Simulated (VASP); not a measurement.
SiCCl2, 8 atoms in the cell. The cell holds a slab with vacuum, 8 atoms: a = 3.250 Å, b = 3.250 Å, c = 50.278 Å, α = 90.00°, β = 90.00°, γ = 120.00°. 

| Item | Value |
| --- | --- |
| Program | VASP 6.6.1 |
| Task | single point |
| Functional | PBE |
| Dispersion | D3(BJ) |
| Potentials or basis | VASP PAW PBE potentials, release 64 (C, Si, Cl) |
| Cutoff | 520 eV |
| k mesh | 9 × 9 × 1 |
| Occupations | gaussian, width 0.02 eV |
| Spin | no spin polarisation |
| Dipole correction | yes |
| Further INCAR settings | ALGO = Normal; EDIFF = 1e-06; NBANDS = 32 |

Potentials or basis: VASP PAW PBE potentials, release 64 (C, Si, Cl).

The run is started by

```bash
$ cat potpaw_PBE.64/C/POTCAR potpaw_PBE.64/Si/POTCAR potpaw_PBE.64/Cl/POTCAR > POTCAR
$ mpirun -np 1 vasp_std > vasp.out
```

Hardware: 1 thread of AMD EPYC 9R45 96-Core Processor (Zen 5), on a shared host.

Question: How long does it take, and how much memory?

Answer: Wall time 4.3 min on 1 thread of AMD EPYC 9R45 96-Core Processor (Zen 5), with other jobs on the host, peak memory 0.56 GiB. Counts: scf iterations 26, k points 12.
